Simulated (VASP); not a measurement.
# GaAs (R3m) in VASP: notebook, part 2 of 2

VASP 6.6.1. The steps go on from the part before.

## (4) Electric field gradients, PBE (equal xy, yz and zx shear strains of +2 %)

Input file INCAR:

```
PREC     = Accurate       # precision mode
ENCUT    = 400            # plane-wave cutoff, eV
EDIFF    = 1E-8           # SCF threshold, eV
ISMEAR   = -1             # smearing method
SIGMA    = 0.05           # smearing width, eV
LREAL    = F              # projectors in reciprocal space
LASPH    = T              # aspherical terms in the spheres
NELM     = 120            # most SCF steps
ALGO     = Normal         # electronic algorithm
ISIF     = 2              # what is computed and relaxed
LWAVE    = F              # write WAVECAR
LCHARG   = F              # write CHGCAR
GGA      = PE             # functional
LEFG     = T            
NBANDS   = 16             # bands
GGA_COMPAT= F
```

Input file KPOINTS:

```
regular mesh
0
Gamma
  11 11 11
```

Input file POSCAR:

```
GaAs
1.0
    0.0565370000      2.8551185000      2.8551185000
    2.8551185000      0.0565370000      2.8551185000
    2.8551185000      2.8551185000      0.0565370000
Ga As
1 1
Direct
    0.0000000000      0.0000000000      0.0000000000
    0.7500000000      0.7500000000      0.7500000000
```

Potentials or basis: VASP PAW PBE potentials, release 64 (Ga_d, As).

On the command line:

```console
> cat potpaw_PBE.64/Ga_d/POTCAR potpaw_PBE.64/As/POTCAR > POTCAR
> mpirun -np 1 vasp_std > vasp.out
```

OUTCAR:

```text
PREC = Accurate
   ENCUT = 400
   EDIFF = 1E-8
   ISMEAR = -1
   LREAL = F
   LASPH = T
   NELM = 120
   ISIF = 2
   GGA = PE

 ion  position               nearest neighbor table
   1  0.000  0.000  0.000-   2 2.43   2 2.43   2 2.43   2 2.50
   2  0.750  0.750  0.750-   1 2.43   1 2.43   1 2.43   1 2.50

  LATTYP: Found a trigonal (rhomboedric) cell.
 ALAT       =     4.0381431043
 COS(alpha) =     0.5197000882

  Lattice vectors:

 A1 = (   0.0565370000,   2.8551185000,   2.8551185000)
 A2 = (   2.8551185000,   0.0565370000,   2.8551185000)
 A3 = (   2.8551185000,   2.8551185000,   0.0565370000)

Analysis of symmetry for initial positions (statically):
=====================================================================
 Subroutine PRICEL returns:
 Original cell was already a primitive cell.

 Routine SETGRP: Setting up the symmetry group for a
 trigonal (rhombohedral) supercell.

 Subroutine GETGRP returns: Found  6 space group operations
 (whereof  6 operations were pure point group operations)
 out of a pool of 12 trial point group operations.

The static configuration has the point symmetry C_3v.

Analysis of symmetry for dynamics (positions and initial velocities):
=====================================================================
 Subroutine PRICEL returns:
 Original cell was already a primitive cell.

 Routine SETGRP: Setting up the symmetry group for a
 trigonal (rhombohedral) supercell.

 Subroutine GETGRP returns: Found  6 space group operations
 (whereof  6 operations were pure point group operations)
 out of a pool of 12 trial point group operations.

[... 158 lines left out ...]
      3     -10.8714      2.00000
      4     -10.7942      2.00000
      5     -10.7942      2.00000
      6      -8.7968      2.00000
[... 433 lines left out ...]
      3     -10.8529      2.00000
      4     -10.7978      2.00000
      5     -10.7911      2.00000
      6      -7.8092      2.00000
[... 8 lines left out ...]
     15      14.3003      0.00000
     16      15.0080      0.00000

 [... further k-points ...]

------------------------ aborting loop because EDIFF is reached ----------------------------------------

  FORCE on cell =-STRESS in cart. coord.  units (eV):
  Direction    XX          YY          ZZ          XY          YZ          ZX
  --------------------------------------------------------------------------------------
  -------------------------------------------------------------------------------------
  Total        0.9634714      0.9634714      0.9634714     -0.4244212     -0.4244212     -0.4244212
  in kB       34.1775195     34.1775195     34.1775195    -15.0556268    -15.0556268    -15.0556268
  external PRESSURE =      34.1775195 kB  Pullay stress =       0.0000000 kB

 VOLUME and BASIS-vectors are now :
 -----------------------------------------------------------------------------
  energy-cutoff  :      400.00
  volume of cell :       45.17
      direct lattice vectors                 reciprocal lattice vectors
     0.056537000  2.855118500  2.855118500    -0.180413528  0.176910352  0.176910352
     2.855118500  0.056537000  2.855118500     0.176910352 -0.180413528  0.176910352
     2.855118500  2.855118500  0.056537000     0.176910352  0.176910352 -0.180413528

 POSITION                                       TOTAL-FORCE (eV/Angst)
 -----------------------------------------------------------------------------------
      0.00000      0.00000      0.00000        -0.142070     -0.142070     -0.142070
      4.32508      4.32508      4.32508         0.142070      0.142070      0.142070
 -----------------------------------------------------------------------------------
    total drift:                                0.000362      0.000362      0.000362

  FREE ENERGIE OF THE ION-ELECTRON SYSTEM (eV)
  ---------------------------------------------------
  free  energy   TOTEN  =        -8.2371143984 eV

  energy  without entropy=       -8.2370996288  energy(sigma->0) =       -8.23710701

 Electric field gradients (V/A^2)
---------------------------------------------------------------------
 ion       V_xx      V_yy      V_zz      V_xy      V_xz      V_yz
---------------------------------------------------------------------
   1      -0.000     0.000    -0.000     8.398     8.398     8.398
   2      -0.000     0.000     0.000     8.491     8.491     8.491
---------------------------------------------------------------------

 Electric field gradients after diagonalization (V/A^2)
 (convention: |V_zz| > |V_xx| > |V_yy|)
----------------------------------------------------------------------
 ion       V_xx      V_yy      V_zz     asymmetry (V_yy - V_xx)/ V_zz
----------------------------------------------------------------------
   1      -8.398    -8.398    16.796       0.000
   2      -8.491    -8.491    16.981       0.000
----------------------------------------------------------------------

           NMR quadrupolar parameters

 Cq : quadrupolar parameter    Cq=e*Q*V_zz/h
 eta: asymmetry parameters     (V_yy - V_xx)/ V_zz
 Q  : nuclear electric quadrupole moment in mb (millibarn)
----------------------------------------------------------------------
 ion       Cq(MHz)       eta       Q (mb)
----------------------------------------------------------------------
   1       0.041       0.000       1.000
   2       0.041       0.000       1.000
----------------------------------------------------------------------
```

OSZICAR:

```text
N       E                     dE             d eps       ncg     rms          rms(c)
DAV:   1     0.751185085769E+02    0.75119E+02   -0.78793E+03  4800   0.132E+03
DAV:   2    -0.271425283356E+01   -0.77833E+02   -0.74344E+02  5376   0.273E+02
DAV:   3    -0.831829815177E+01   -0.56040E+01   -0.55905E+01  5648   0.609E+01
DAV:   4    -0.839667915195E+01   -0.78381E-01   -0.78374E-01  5824   0.805E+00
DAV:   5    -0.839779205319E+01   -0.11129E-02   -0.11129E-02  5824   0.839E-01    0.291E+00
DAV:   6    -0.825557268402E+01    0.14222E+00   -0.21212E-01  7216   0.787E+00    0.176E+00
DAV:   7    -0.823576075360E+01    0.19812E-01   -0.64045E-02  5672   0.181E+00    0.562E-01
DAV:   8    -0.823660025083E+01   -0.83950E-03   -0.10390E-02  5592   0.113E+00    0.112E-01
DAV:   9    -0.823699882339E+01   -0.39857E-03   -0.94435E-04  5800   0.347E-01    0.506E-02
DAV:  10    -0.823706405475E+01   -0.65231E-04   -0.72384E-05  6264   0.896E-02    0.274E-02
DAV:  11    -0.823711380490E+01   -0.49750E-04   -0.68584E-05  5344   0.622E-02    0.282E-03
DAV:  12    -0.823711418929E+01   -0.38439E-06   -0.13761E-06  5832   0.165E-02    0.141E-03
DAV:  13    -0.823711440545E+01   -0.21616E-06   -0.47458E-07  5784   0.438E-03    0.614E-04
DAV:  14    -0.823711439841E+01    0.70377E-08   -0.94274E-09  4744   0.720E-04
   1 F= -.82371144E+01 E0= -.82371070E+01  d E =-.147696E-04
```

Run time: 44 s. Hardware: 1 thread of Intel Xeon Platinum 8559C (Emerald Rapids), shared host; peak memory 0.21 GiB.

What came out:

| Quantity | Value |
| --- | --- |
| Free energy | -8.2371 eV |
| Pressure | 3.4 GPa |
| Largest force | 0.246 eV/Å |
| Band gap on the k mesh | 0.48 eV |
| Largest electric field gradient by atom | Ga +16.8; As +17.0 V/Å² |

Forces in eV/Å, atoms in the order of the input:
```
Ga  -0.142 -0.142 -0.142
As   0.142  0.142  0.142
```

Stress tensor (GPa, compression positive):
```
 3.42 -1.51 -1.51
-1.51  3.42 -1.51
-1.51 -1.51  3.42
```

Electric field gradients, principal values (V/Å²):
| atom | least | middle | greatest (by size) |
| --- | --- | --- | --- |
| 1 Ga | -8.398 | -8.398 | 16.796 |
| 2 As | -8.491 | -8.491 | 16.981 |

Caveat: the cell differs from its parent crystal (equal xy, yz and zx shear strains of +2 %); the cell stands under pressure; semilocal functionals underestimate gaps, and a narrow one can read as zero; without QUAD_EFG the Cq values of the log hold for a quadrupole moment of 1 mb, not for the nuclei.

## (5) Electric field gradients, PBE (equal xy, yz and zx shear strains of -2 %)

Input file INCAR:

```
SYSTEM = GaAs
ALGO     = Normal         ! electronic algorithm
EDIFF    = 1E-8           ! SCF threshold, eV
ENCUT    = 400            ! plane-wave cutoff, eV
GGA      = PE             ! functional
GGA_COMPAT= .False.      
ISIF     = 2              ! what is computed and relaxed
ISMEAR   = -1             ! smearing method
LASPH    = .True.         ! aspherical terms in the spheres
LCHARG   = .False.        ! write CHGCAR
LEFG     = .True.       
LREAL    = .False.        ! projectors in reciprocal space
LWAVE    = .False.        ! write WAVECAR
NBANDS   = 16             ! bands
NELM     = 120            ! most SCF steps
PREC     = Accurate       ! precision mode
SIGMA    = 0.05           ! smearing width, eV
```

Input file KPOINTS:

```
k-points
0
Gamma
  11 11 11
  0 0 0
```

Input file POSCAR:

```
GaAs
1.0
   -0.0565370000      2.7985815000      2.7985815000
    2.7985815000     -0.0565370000      2.7985815000
    2.7985815000      2.7985815000     -0.0565370000
Ga As
1 1
Direct
    0.0000000000      0.0000000000      0.0000000000
    0.7500000000      0.7500000000      0.7500000000
```

Potentials or basis: VASP PAW PBE potentials, release 64 (Ga_d, As).

On the command line:

```console
> cat potpaw_PBE.64/Ga_d/POTCAR potpaw_PBE.64/As/POTCAR > POTCAR
> mpirun -np 1 vasp_std > vasp.out
```

OUTCAR:

```text
SYSTEM = GaAs
   EDIFF = 1E-8
   ENCUT = 400
   GGA = PE
   ISIF = 2
   ISMEAR = -1
   LASPH = .True.
   LREAL = .False.
   NELM = 120
   PREC = Accurate

 ion  position               nearest neighbor table
   1  0.000  0.000  0.000-   2 2.40   2 2.46   2 2.46   2 2.46
   2  0.750  0.750  0.750-   1 2.40   1 2.46   1 2.46   1 2.46

  LATTYP: Found a trigonal (rhomboedric) cell.
 ALAT       =     3.9581957072
 COS(alpha) =     0.4797000918

  Lattice vectors:

 A1 = (  -0.0565370000,   2.7985815000,   2.7985815000)
 A2 = (   2.7985815000,  -0.0565370000,   2.7985815000)
 A3 = (   2.7985815000,   2.7985815000,  -0.0565370000)

Analysis of symmetry for initial positions (statically):
=====================================================================
 Subroutine PRICEL returns:
 Original cell was already a primitive cell.

 Routine SETGRP: Setting up the symmetry group for a
[... 645 lines left out ...]
  energy-cutoff  :      400.00
  volume of cell :       45.17
      direct lattice vectors                 reciprocal lattice vectors
    -0.056537000  2.798581500  2.798581500    -0.173337099  0.176911060  0.176911060
     2.798581500 -0.056537000  2.798581500     0.176911060 -0.173337099  0.176911060
     2.798581500  2.798581500 -0.056537000     0.176911060  0.176911060 -0.173337099

 POSITION                                       TOTAL-FORCE (eV/Angst)
 -----------------------------------------------------------------------------------
      0.00000      0.00000      0.00000         0.179273      0.179273      0.179273
      4.15547      4.15547      4.15547        -0.179273     -0.179273     -0.179273
 -----------------------------------------------------------------------------------
    total drift:                               -0.000085     -0.000085     -0.000084

  FREE ENERGIE OF THE ION-ELECTRON SYSTEM (eV)
  ---------------------------------------------------
  free  energy   TOTEN  =        -8.2361394153 eV

  energy  without entropy=       -8.2361258302  energy(sigma->0) =       -8.23613262

 Electric field gradients (V/A^2)
---------------------------------------------------------------------
 ion       V_xx      V_yy      V_zz      V_xy      V_xz      V_yz
---------------------------------------------------------------------
   1       0.000    -0.000    -0.000    -8.471    -8.471    -8.471
   2       0.000    -0.000    -0.000    -8.734    -8.734    -8.734
---------------------------------------------------------------------

 Electric field gradients after diagonalization (V/A^2)
 (convention: |V_zz| > |V_xx| > |V_yy|)
----------------------------------------------------------------------
 ion       V_xx      V_yy      V_zz     asymmetry (V_yy - V_xx)/ V_zz
----------------------------------------------------------------------
   1       8.471     8.471   -16.942       0.000
   2       8.734     8.734   -17.468       0.000
----------------------------------------------------------------------

           NMR quadrupolar parameters

 Cq : quadrupolar parameter    Cq=e*Q*V_zz/h
 eta: asymmetry parameters     (V_yy - V_xx)/ V_zz
 Q  : nuclear electric quadrupole moment in mb (millibarn)
----------------------------------------------------------------------
 ion       Cq(MHz)       eta       Q (mb)
----------------------------------------------------------------------
   1      -0.041       0.000       1.000
   2      -0.042       0.000       1.000
----------------------------------------------------------------------
```

OSZICAR:

```text
N       E                     dE             d eps       ncg     rms          rms(c)
DAV:   1     0.753430326166E+02    0.75343E+02   -0.78990E+03  4800   0.133E+03
DAV:   2    -0.271388155307E+01   -0.78057E+02   -0.74743E+02  5336   0.276E+02
DAV:   3    -0.831742586225E+01   -0.56035E+01   -0.55891E+01  5664   0.610E+01
DAV:   4    -0.839566732663E+01   -0.78241E-01   -0.78233E-01  5840   0.806E+00
DAV:   5    -0.839680773205E+01   -0.11404E-02   -0.11404E-02  5768   0.857E-01    0.291E+00
DAV:   6    -0.825461129471E+01    0.14220E+00   -0.21232E-01  7184   0.788E+00    0.176E+00
DAV:   7    -0.823478810406E+01    0.19823E-01   -0.63972E-02  5648   0.181E+00    0.563E-01
DAV:   8    -0.823562702035E+01   -0.83892E-03   -0.10405E-02  5640   0.113E+00    0.112E-01
DAV:   9    -0.823602416556E+01   -0.39715E-03   -0.94500E-04  5736   0.349E-01    0.505E-02
DAV:  10    -0.823608915965E+01   -0.64994E-04   -0.72381E-05  6288   0.889E-02    0.273E-02
DAV:  11    -0.823613876571E+01   -0.49606E-04   -0.68302E-05  5352   0.619E-02    0.281E-03
DAV:  12    -0.823613915831E+01   -0.39260E-06   -0.13500E-06  5896   0.163E-02    0.142E-03
DAV:  13    -0.823613937856E+01   -0.22025E-06   -0.47269E-07  5784   0.437E-03    0.603E-04
DAV:  14    -0.823613936711E+01    0.11453E-07   -0.10036E-08  4808   0.734E-04    0.436E-04
DAV:  15    -0.823613941189E+01   -0.44779E-07   -0.30033E-09  4424   0.473E-04    0.592E-05
DAV:  16    -0.823613941531E+01   -0.34215E-08   -0.35460E-10  2896   0.161E-04
   1 F= -.82361394E+01 E0= -.82361326E+01  d E =-.135851E-04
```

stdout:

```text
POSCAR found type information on POSCAR GaAs
 POSCAR found :  2 types and       2 ions
 scaLAPACK will be used
 LDA part: xc-table for (Slater+PW92), standard interpolation
 POSCAR, INCAR and KPOINTS ok, starting setup
 FFT: planning ... GRIDC
 FFT: planning ... GRID_SOFT
 FFT: planning ... GRID
 WAVECAR not read
 entering main loop
ion   1

ion   2
```

It took 50 s on 1 thread of Intel Xeon Platinum 8559C (Emerald Rapids), shared host; peak memory 0.2 GiB.

Results:

```
Free energy                             : -8.2361 eV
Pressure                                : 3.4 GPa
Largest force                           : 0.311 eV/Å
Band gap on the k mesh                  : 0.48 eV
Largest electric field gradient by atom : Ga -16.9; As -17.5 V/Å²
```

Forces on the atoms (eV/Å):
```
Ga   0.179  0.179  0.179
As  -0.179 -0.179 -0.179
```

Levels at points of the mesh, in eV from the valence-band top:
| k point | band 6 | band 7 | band 8 | band 9 | band 10 | band 11 | band 12 | band 13 |
| --- | --- | --- | --- | --- | --- | --- | --- | --- |
| (0.00, 0.00, 0.00) | -12.77 | -0.06 | -0.06 | 0.00 | 0.48 | 3.56 | 3.56 | 4.01 |

Electric field gradients, principal values (V/Å²):
| atom | least | middle | greatest (by size) |
| --- | --- | --- | --- |
| 1 Ga | 8.471 | 8.471 | -16.942 |
| 2 As | 8.734 | 8.734 | -17.468 |

Caveat: the cell differs from its parent crystal (equal xy, yz and zx shear strains of -2 %); the cell stands under pressure; semilocal functionals underestimate gaps, and a narrow one can read as zero; without QUAD_EFG the Cq values of the log hold for a quadrupole moment of 1 mb, not for the nuclei.

## (6) Summary

| cell | gap on the mesh (eV) | pressure (GPa) | largest force (eV/Å) |
| --- | --- | --- | --- |
| a = 3.978 Å, angles 60.7°, 2 atoms | 0.49 | 3.3 | 0.15 |
| a = 4.038 Å, angles 58.7°, 2 atoms | 0.48 | 3.4 | 0.25 |
| a = 3.958 Å, angles 61.3°, 2 atoms | 0.48 | 3.4 | 0.31 |

Alike in all rows: task electric field gradients; level PBE; potentials or basis VASP PAW PBE potentials, release 64 (Ga_d, As); no spin polarisation; k mesh 11 × 11 × 11; cutoff (eV) 400; smearing fermi-dirac 0.05 eV.

Caveats: the cell stands under pressure; semilocal functionals underestimate gaps, and a narrow one can read as zero.

Absolute energies hang on the potentials; compare differences alone.
